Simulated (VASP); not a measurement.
Here is a VASP 6.6.1 calculation.

File INCAR:

```
SYSTEM = HfO2
ALGO = Normal ; EDIFF = 1E-6
ENCUT = 600 ; GGA_COMPAT = .False.
ISIF = 2 ; ISMEAR = 0
LASPH = .True. ; LCHARG = .False.
LREAL = .False. ; LWAVE = .False.
NBANDS = 56 ; NELM = 120
PREC = Accurate ; SIGMA = 0.1
```

Contents of KPOINTS:

```
k-points
0
Gamma
  4 4 4
  0 0 0
```

File POSCAR:

```
HfO2
1.0
    5.0803194000      0.0000000000      0.0000000000
    0.0000000000      5.1648674500      0.0000000000
    0.0000000000      0.0000000000      4.8908836500
Hf O
4 8
Direct
    0.2774091800      0.2817995800      0.7279320600
    0.7774091800      0.2182004200      0.2720679400
    0.7225908200      0.7182004200      0.7279320600
    0.2225908200      0.7817995800      0.2720679400
    0.5000000000      0.5000000000      0.4243750100
    0.0000000000      0.0000000000      0.5756249900
    0.5000000000      0.0000000000      0.5109455500
    0.0000000000      0.5000000000      0.4890544500
    0.3131846800      0.6636487800      0.8954653800
    0.8131846800      0.8363512200      0.1045346200
    0.6868153200      0.3363512200      0.8954653800
    0.1868153200      0.1636487800      0.1045346200
```

Potentials or basis: VASP PAW LDA potentials, release 64 (Hf_pv, O).

The run is started by

```sh
$ cat potpaw_LDA.64/Hf_pv/POTCAR potpaw_LDA.64/O/POTCAR > POTCAR
$ mpirun -np 1 vasp_std > vasp.out
```

Problem. Estimate the band gap on the k mesh.

Solution. 3.64 eV.

Problem. Predict the pressure.

Solution. -8.0 GPa.

Problem. Predict the largest force.

Solution. 0.142 eV/Å.

Stress tensor (GPa, compression positive):
```
-7.99  0.00  0.00
 0.00 -8.14  0.00
 0.00  0.00 -7.97
```

Caveat: the cell stands under tension; spin-orbit coupling is left out, which moves the levels of the heavy elements. A k mesh can miss the band edges.

The LDA single point behind this (12 atoms in its input) needed 2.5 min (wall time) on one MPI rank of virtual AMD Turin. The host was shared, so the time is rough.
